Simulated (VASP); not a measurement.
# SiS2 (I-42d) in VASP: single point with PBE-based global hybrid with 10 % exact exchange

Aim: the single point of SiS2 with PBE-based global hybrid with 10 % exact exchange.

All numbers are computed with VASP 6.6.1; they aren't measurements. Logs are shortened: lines on timing, memory, paths and dates and some standing lists are left out, and cuts for length are marked.

### Step 1. The cell of the first run

The structure is tetragonal, space group I-42d (No. 122). Conventional cell: a = 5.420 Å, b = 5.420 Å, c = 8.716 Å, α = 90.00°, β = 90.00°, γ = 90.00°. Si (site symmetry -4) has 4 S at 2.14 Å within 2.8 Å. S (site symmetry 2) has 2 Si at 2.14 Å within 2.8 Å.

### Step 2. Single point, PBE-based global hybrid with 10 % exact exchange

The input, POSCAR:

```
SiS2
1.0
   -2.7102352564      2.7102352564      4.3582423453
    2.7102352564     -2.7102352564      4.3582423453
    2.7102352564      2.7102352564     -4.3582423453
Si S
2 4
Direct
    0.0000000000      0.0000000000      0.0000000000
    0.7500000000      0.2500000000      0.5000000000
    0.3750000000      0.3556800451      0.4806800451
    0.6443199549      0.1250000000      0.0193199549
    0.8750000000      0.8943199549      0.5193199549
    0.1056800451      0.6250000000      0.9806800451
```

The input, INCAR.step1:

```
SYSTEM = SiS2
ALGO = Normal
EDIFF = 1E-5
ENCUT = 400
GGA = PE
GGA_COMPAT = .FALSE.
ISIF = 2
ISMEAR = 0
LASPH = .TRUE.
LCHARG = .FALSE.
LREAL = .FALSE.
LWAVE = .TRUE.
NBANDS = 25
NELM = 120
PREC = Accurate
SIGMA = 0.05
```

The input, INCAR.step2:

```
SYSTEM = SiS2
AEXX = 0.1
ALGO = Normal
EDIFF = 1E-6
ENCUT = 400
GGA = PE
GGA_COMPAT = .FALSE.
ISIF = 2
ISMEAR = 0
ISTART = 1
LASPH = .TRUE.
LCHARG = .FALSE.
LHFCALC = .TRUE.
LREAL = .FALSE.
LWAVE = .FALSE.
NBANDS = 25
NELM = 120
PREC = Accurate
PRECFOCK = Normal
SIGMA = 0.05
```

The input, KPOINTS:

```
k-points
0
G
  4 4 4
  0 0 0
```

Potentials or basis: VASP PAW PBE potentials, release 64 (Si, S).

Command:

```
cat potpaw_PBE.64/Si/POTCAR potpaw_PBE.64/S/POTCAR > POTCAR
cp INCAR.step1 INCAR
mpirun -np 1 vasp_std > vasp.out
cp INCAR.step2 INCAR
mpirun -np 1 vasp_std > vasp.out
```

OUTCAR:

```text
SYSTEM = SiS2
   AEXX = 0.1
   EDIFF = 1E-6
   ENCUT = 400
   GGA = PE
   ISIF = 2
   ISMEAR = 0
   ISTART = 1
   LASPH = .TRUE.
   LHFCALC = .TRUE.
   LREAL = .FALSE.
   NELM = 120
   PREC = Accurate
   PRECFOCK = Normal

 ion  position               nearest neighbor table
   1  0.000  0.000  0.000-   3 2.14   4 2.14   5 2.14   6 2.14
   2  0.750  0.250  0.500-   3 2.14   4 2.14   5 2.14   6 2.14
   3  0.375  0.356  0.481-   1 2.14   2 2.14
   4  0.644  0.125  0.019-   1 2.14   2 2.14
   5  0.875  0.894  0.519-   1 2.14   2 2.14
   6  0.106  0.625  0.981-   1 2.14   2 2.14

  LATTYP: Found a body centered tetragonal cell.
 ALAT       =     5.4204705128
 C/A-ratio  =     1.6080679103

  Lattice vectors:

 A1 = (  -2.7102352564,   2.7102352564,   4.3582423453)
 A2 = (   2.7102352564,  -2.7102352564,   4.3582423453)
 A3 = (   2.7102352564,   2.7102352564,  -4.3582423453)

Analysis of symmetry for initial positions (statically):
=====================================================================
 Subroutine PRICEL returns:
 Original cell was already a primitive cell.

 Routine SETGRP: Setting up the symmetry group for a
 body centered tetragonal supercell.

 Subroutine GETGRP returns: Found  8 space group operations
 (whereof  4 operations were pure point group operations)
 out of a pool of 16 trial point group operations.

The static configuration has the point symmetry S_4 .
 The point group associated with its full space group is D_2d.

Analysis of symmetry for dynamics (positions and initial velocities):
=====================================================================
 Subroutine PRICEL returns:
 Original cell was already a primitive cell.

 Routine SETGRP: Setting up the symmetry group for a
 body centered tetragonal supercell.

 Subroutine GETGRP returns: Found  8 space group operations
 (whereof  4 operations were pure point group operations)
 out of a pool of 16 trial point group operations.

The dynamic configuration has the point symmetry S_4 .
 The point group associated with its full space group is D_2d.

 Subroutine INISYM returns: Found  8 space group operations
 (whereof  4 operations are pure point group operations),
 and found     1 'primitive' translations

----------------------------------------------------------------------------------------

                                     Primitive cell

  volume of cell :     128.0517

  direct lattice vectors                    reciprocal lattice vectors
    -2.710235256  2.710235256  4.358242345     0.000000000  0.184485830  0.114725148
     2.710235256 -2.710235256  4.358242345     0.184485830  0.000000000  0.114725148
     2.710235256  2.710235256 -4.358242345     0.184485830  0.184485830  0.000000000

  length of vectors
     5.803880308  5.803880308  5.803880308     0.217248432  0.217248432  0.260902362

  position of ions in fractional coordinates (direct lattice)
     0.000000000  0.000000000  0.000000000
     0.750000000  0.250000000  0.500000000
     0.375000000  0.355680045  0.480680045
     0.644319955  0.125000000  0.019319955
     0.875000000  0.894319955  0.519319955
     0.105680045  0.625000000  0.980680045

  ion indices of the primitive-cell ions
   primitive index   ion index
                 1           1
                 2           2
                 3           3
                 4           4
                 5           5
                 6           6

----------------------------------------------------------------------------------------

 KPOINTS: k-points

Automatic generation of k-mesh.
 Grid dimensions read from file:
 generate k-points for:    4    4    4

 Generating k-lattice:

  Cartesian coordinates                     Fractional coordinates (reciprocal lattice)
     0.000000000  0.046121457  0.028681287     0.250000000  0.000000000 -0.000000000
     0.046121457  0.000000000  0.028681287     0.000000000  0.250000000 -0.000000000
     0.046121457  0.046121457  0.000000000     0.000000000  0.000000000  0.250000000

  Length of vectors
     0.054312108  0.054312108  0.065225591

  Shift w.r.t. Gamma in fractional coordinates (k-lattice)
     0.000000000  0.000000000  0.000000000

 Subroutine IBZKPT returns following result:
 ===========================================

 Found     13 irreducible k-points:

 Following reciprocal coordinates:
            Coordinates               Weight
  0.000000  0.000000  0.000000      1.000000
  0.250000  0.000000 -0.000000      8.000000
  0.500000  0.000000 -0.000000      4.000000
  0.250000  0.250000 -0.000000      8.000000
  0.500000  0.250000 -0.000000     16.000000
 -0.250000  0.250000  0.000000      4.000000
  0.500000  0.500000 -0.000000      2.000000
  0.250000  0.250000  0.250000      2.000000
 -0.250000  0.250000  0.250000      4.000000
  0.500000  0.500000  0.250000      4.000000
 -0.250000  0.500000  0.250000      8.000000
 -0.250000 -0.250000  0.250000      2.000000
  0.500000  0.500000  0.500000      1.000000
   k-points           NKPTS =     13   k-points in BZ     NKDIM =     64   number of bands    NBANDS=     25
   number of dos      NEDOS =    301   number of ions     NIONS =      6
   total plane-waves  NPLWV =  64000
   dimension x,y,z NGX =    40 NGY =   40 NGZ =   40
   dimension x,y,z NGXF=    80 NGYF=   80 NGZF=   80
   ions per type =               2   4
   NGX,Y,Z   is equivalent  to a cutoff of  11.46, 11.46, 11.46 a.u.
   NGXF,Y,Z  is equivalent  to a cutoff of  22.92, 22.92, 22.92 a.u.
 SYSTEM =  SiS2
   PREC   = accura    normal or accurate (medium, high low for compatibility)
   ISTART =      1    job   : 0-new  1-cont  2-samecut
   ICHARG =      0    charge: 1-file 2-atom 10-const
   ISPIN  =      1    spin polarized calculation?
   LNONCOLLINEAR =      F non collinear calculations
   LSORBIT =      F    spin-orbit coupling
   LASPH  =      T    aspherical Exc in radial PAW
   ENCUT  =  400.0 eV  29.40 Ry    5.42 a.u.   9.46  9.46  9.46*2*pi/ulx,y,z
   NELM   =    120;   NELMIN=  2; NELMDL=  0     # of ELM steps
   EDIFF  = 0.1E-05   stopping-criterion for ELM
   LREAL  =      F    real-space projection
   EDIFFG = 0.1E-04   stopping-criterion for IOM
   NSW    =      0    number of steps for IOM
   IBRION =     -1    ionic relax: 0-MD 1-quasi-New 2-CG
   NFREE  =      0    steps in history (QN), initial steepest desc. (CG)
   ISIF   =      2    stress and relaxation
   ISYM   =      3    0-nonsym 1-usesym 2-fastsym
   POTIM  = 0.5000    time-step for ionic-motion
   TEBEG  =    0.0;   TEEND  =   0.0 temperature during run
   PSTRESS=    0.0 pullay stress
   NELECT =      32.0000    total number of electrons
   NUPDOWN=      -1.0000    fix difference up-down
   EMIN   =  10.00;   EMAX   =-10.00  energy-range for DOS
   EFERMI =   0.00;   METHOD = LEGACY
   ISMEAR =     0;   SIGMA  =   0.05  broadening in eV -4-tet -1-fermi 0-gaus
   EFERMI_NEDOS =   21; number of points for ismear=-14 and -15
   IALGO  =     38    algorithm
   IMIX   =      1    mixing-type and parameters
     AMIX     =   0.40;   BMIX     =  1.00
     AMIX_MAG =   1.60;   BMIX_MAG =  1.00
  volume/ion in A,a.u.               =      21.34       144.02
  Fermi-wavevector in a.u.,A,eV,Ry     =   1.031169  1.948626 14.467195  1.063309
  Thomas-Fermi vector in A             =   2.165303
   LORBIT       =      0    0 simple, 1 ext, 2 COOP (PROOUT), +10 PAW based schemes
   GGA     = PE    functional components
   LHFCALC =     T    Hartree Fock is set to
   PRECFOCK=normal    Normal, Fast or Accurate (Low or Medium for compatibility)
   ENCUT4O =  -1.0   cutoff for four orbital integrals eV
   NKREDX  =     1    reduce k-point grid by
   NKREDY  =     1    reduce k-point grid by
   NKREDZ  =     1    reduce k-point grid by
   AEXX    =    0.1000 exact exchange contribution
   HFSCREEN=    0.0000 screening length (either q_TF or 0.3 A-1)
   HFSCREENC=   0.0000 screening length for correlation (either q_TF or 0.3 A-1)
   ENCUTFOCK=  -1.0 apply spherical cutoff to Coloumb kernel
   IVDW    =     0    specifies the selected vdW correction
   LEPSILON=     F    determine dielectric tensor
   LRPA    =     F    only Hartree local field effects (RPA)
 non-spin polarized calculation
 Gauss-broadening in eV      SIGMA  =   0.05
  energy-cutoff  :      400.00
  volume of cell :      128.05
 maximum number of plane-waves:      2340
 NGX is ok and might be reduce to    40
  NGX = 30; NGY = 30; NGZ = 30

 number of electron      32.0000002 magnetization

 Free energy of the ion-electron system (eV)
  ---------------------------------------------------
  ext. energy  EPLUGINS =         0.00000000
  ---------------------------------------------------
  free energy    TOTEN  =       -34.91608958 eV

  energy without entropy =      -34.91608958  energy(sigma->0) =      -34.91608958

 E-fermi :   2.9608     XC(G=0):  -8.2998

 val. band max:        2.6918128385   @ k =   0.0000   0.0000   0.0000
 cond. band min:       6.3899258582   @ k =   0.0000   0.0000   0.0000
 fundamental gap:      3.6981130197
 Fermi energy:         2.9608392271

 k-point     1 :       0.0000    0.0000    0.0000
  band No.  band energies     occupation
      1     -12.0964      2.00000
      2      -9.5803      2.00000
      3      -9.5802      2.00000
      4      -9.0577      2.00000
      5      -5.8287      2.00000
      6      -2.2277      2.00000
[... 17 lines left out ...]
     24      10.9971      0.00000
     25      11.7853      0.00000

 k-point     2 :       0.2500    0.0000   -0.0000
  band No.  band energies     occupation
      1     -11.8557      2.00000
      2      -9.9147      2.00000
      3      -9.6379      2.00000
      4      -9.2587      2.00000
      5      -5.4379      2.00000
      6      -2.8144      2.00000
[... 17 lines left out ...]
     24      10.9097      0.00000
     25      11.7430      0.00000

 k-point     3 :       0.5000    0.0000   -0.0000
  band No.  band energies     occupation
      1     -11.4629      2.00000
      2     -10.4589      2.00000
      3      -9.6602      2.00000
      4      -9.4039      2.00000
      5      -5.0522      2.00000
      6      -2.9741      2.00000
[... 17 lines left out ...]
     24      10.4315      0.00000
     25      11.4932      0.00000

 k-point     4 :       0.2500    0.2500   -0.0000
  band No.  band energies     occupation
      1     -11.5146      2.00000
      2     -10.2784      2.00000
      3      -9.7319      2.00000
      4      -9.4698      2.00000
      5      -4.9701      2.00000
      6      -3.3266      2.00000
[... 17 lines left out ...]
     24      10.7686      0.00000
     25      11.8439      0.00000

 k-point     5 :       0.5000    0.2500   -0.0000
  band No.  band energies     occupation
      1     -11.3143      2.00000
      2     -10.5158      2.00000
      3      -9.7439      2.00000
      4      -9.4950      2.00000
      5      -4.8297      2.00000
      6      -3.6443      2.00000
[... 17 lines left out ...]
     24      10.8248      0.00000
     25      11.5857      0.00000

 k-point     6 :      -0.2500    0.2500    0.0000
  band No.  band energies     occupation
      1     -11.7553      2.00000
      2     -10.0294      2.00000
      3      -9.6830      2.00000
      4      -9.2707      2.00000
      5      -5.3600      2.00000
      6      -3.3228      2.00000
[... 17 lines left out ...]
     24      10.8688      0.00000
     25      11.3041      0.00000
[... 85 lines left out ...]
 k-point    10 :       0.5000    0.5000    0.2500
  band No.  band energies     occupation
      1     -10.9040      2.00000
      2     -10.9040      2.00000
      3      -9.7156      2.00000
      4      -9.7156      2.00000
      5      -4.0762      2.00000
      6      -4.0762      2.00000
[... 17 lines left out ...]
     24      10.8243      0.00000
     25      11.4590      0.00000

 k-point    11 :      -0.2500    0.5000    0.2500
  band No.  band energies     occupation
      1     -11.3461      2.00000
      2     -10.4712      2.00000
      3      -9.7464      2.00000
      4      -9.5848      2.00000
      5      -4.6386      2.00000
      6      -3.3993      2.00000
[... 17 lines left out ...]
     24      11.0511      0.00000
     25      11.3797      0.00000

 k-point    12 :      -0.2500   -0.2500    0.2500
  band No.  band energies     occupation
      1     -11.7919      2.00000
      2      -9.7741      2.00000
      3      -9.6360      2.00000
      4      -9.6360      2.00000
      5      -5.1640      2.00000
      6      -2.9781      2.00000
[... 17 lines left out ...]
     24      11.1539      0.00000
     25      11.1539      0.00000

 k-point    13 :       0.5000    0.5000    0.5000
  band No.  band energies     occupation
      1     -10.9388      2.00000
      2     -10.9388      2.00000
      3      -9.6897      2.00000
      4      -9.6897      2.00000
      5      -4.0794      2.00000
      6      -4.0794      2.00000
[... 17 lines left out ...]
     24      10.5326      0.00000
     25      11.6990      0.00000

------------------------ aborting loop because EDIFF is reached ----------------------------------------

  FORCE on cell =-STRESS in cart. coord.  units (eV):
  Direction    XX          YY          ZZ          XY          YZ          ZX
  --------------------------------------------------------------------------------------
  -------------------------------------------------------------------------------------
  Total        0.7608560      0.7608560      1.0968259      0.0000000     -0.0000000      0.0000000
  in kB        9.5197974      9.5197974     13.7234377      0.0000000     -0.0000000      0.0000000
  external PRESSURE =      10.9210108 kB  Pullay stress =       0.0000000 kB

 VOLUME and BASIS-vectors are now :
 -----------------------------------------------------------------------------
  energy-cutoff  :      400.00
  volume of cell :      128.05
      direct lattice vectors                 reciprocal lattice vectors
    -2.710235256  2.710235256  4.358242345     0.000000000  0.184485830  0.114725148
     2.710235256 -2.710235256  4.358242345     0.184485830  0.000000000  0.114725148
     2.710235256  2.710235256 -4.358242345     0.184485830  0.184485830  0.000000000

 POSITION                                       TOTAL-FORCE (eV/Angst)
 -----------------------------------------------------------------------------------
      0.00000      0.00000      0.00000         0.000000     -0.000000      0.000000
      0.00000      2.71024      2.17912         0.000000     -0.000000     -0.000000
      1.25039      1.35512      1.08956        -0.172678      0.000000      0.000000
     -1.35512      1.45984      3.26868         0.000000      0.172678     -0.000000
      1.45984      1.35512      5.44780         0.172678     -0.000000     -0.000000
      4.06535      1.25039     -1.08956         0.000000     -0.172678      0.000000
 -----------------------------------------------------------------------------------
    total drift:                                0.000000      0.000001      0.000001

  FREE ENERGIE OF THE ION-ELECTRON SYSTEM (eV)
  ---------------------------------------------------
  free  energy   TOTEN  =       -34.9160895845 eV

  energy  without entropy=      -34.9160895845  energy(sigma->0) =      -34.91608958
```

It took 52 min on 1 thread of Intel Xeon 8259CL, shared host; peak memory 0.27 GiB.

What came out:

```
Free energy            : -34.9161 eV
Pressure               : 1.1 GPa
Largest force          : 0.173 eV/Å
Band gap on the k mesh : 3.70 eV
```

Forces in eV/Å, atoms in the order of the input:
```
Si   0.000  0.000  0.000
Si   0.000  0.000  0.000
S   -0.173  0.000  0.000
S    0.000  0.173  0.000
S    0.173  0.000  0.000
S    0.000 -0.173  0.000
```

Stress tensor (GPa, compression positive):
```
0.95 0.00 0.00
0.00 0.95 0.00
0.00 0.00 1.37
```

Caveat: the PAW data sets were made with another functional, which shifts forces and pressure a little.
